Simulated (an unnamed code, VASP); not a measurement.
# One calculation of CaO, two programs

Contents of POSCAR:

```
CaO
1.0
    0.0000000000      2.3975501103      2.4960894198
    2.3975501103      0.0000000000      2.4960894198
    2.3975501103      2.3975501103      0.0000000000
Ca O
1 1
Direct
    0.0000000000      0.0000000000      0.0000000000
    0.5000000000      0.5000000000      0.5000000000
```

File INCAR.step1:

```
PREC = Accurate
ENCUT = 520
EDIFF = 1E-5
ISMEAR = 0
SIGMA = 0.01
LREAL = F
LASPH = T
NELM = 80
ALGO = Normal
ISIF = 2
LWAVE = T
LCHARG = F
GGA = PE
NBANDS = 15
```

File INCAR.step2:

```
PREC = Accurate
ENCUT = 520
EDIFF = 1E-6
ISMEAR = 0
SIGMA = 0.01
LREAL = F
LASPH = T
NELM = 80
ALGO = Normal
ISIF = 2
LWAVE = F
LCHARG = F
GGA = PE
LHFCALC = T
HFSCREEN = 0.2079
PRECFOCK = Normal
ISTART = 1
NBANDS = 15
```

The input KPOINTS:

```
Automatic mesh
0
Gamma
  6 6 6
```

Input for the unnamed code:

```yaml
crystal:
  lattice:
    - [0.0, 2.3975501103, 2.4960894198]
    - [2.3975501103, 0.0, 2.4960894198]
    - [2.3975501103, 2.3975501103, 0.0]
  atoms:
    - { symbol: Ca, position: [0.0, 0.0, 0.0] }
    - { symbol: O, position: [0.5, 0.5, 0.5] }
kpoints:
  mp_grid: { grid: [6, 6, 6] }
  band_path:
    path:
      - [0.0, 0.0, 0.0]
      - [0.5, 0.0, 0.5]
      - [0.625, 0.25, 0.625]
      - [0.375, 0.375, 0.75]
      - [0.5, 0.5, 0.5]
      - [0.5, 0.25, 0.75]
      - [0.0, 0.5, 0.5]
    npoints: 1
hamiltonian:
  xc: hse06
scf:
  occupations: { method: fixed }
  n_extra_bands: 4
output:
  forces: true
  stress: true
  eigenvalues: true
```

Change from the starting cell: uniaxial_z strain +4.1%.

Alike in both runs: task single point; functional HSE06; k mesh 6 × 6 × 6; no spin polarisation.

|  | VASP | unnamed code |
| --- | --- | --- |
| version | VASP 6.6.1 | unnamed code |
| potentials or method | VASP PAW PBE potentials, release 64 (Ca_sv, O) | plane waves, PAW |
| plane-wave cutoff (eV) | 520 | 420 |
| occupations | gaussian, width 0.01 eV | fixed |
| valence electrons in the cell | 16 | 16 |

```csv
,VASP,unnamed code,unnamed code less VASP
gap on the k mesh at the Fermi level (eV),5.24,5.26,+0.017
pressure (GPa),-3.1,-3.7,-0.63
"traceless stress, the component that is largest in VASP (GPa)",-3.34,-3.16,+0.184
```

The unnamed code's warnings: stress exchange threshold loose, stress scf threshold loose.

Cost of the runs:

- unnamed code: 49 s of wall time on 4 threads (processor not recorded), started by `dft run input.yaml --threads 4 --pin off --max-ram 3686MiB --backend cpu --events-out ev --progress --plain --runs-dir out`.

Each time is that of a single run on a host shared with other jobs, which can slow it. A time includes anything else that the run computed. The unnamed code was a development build.
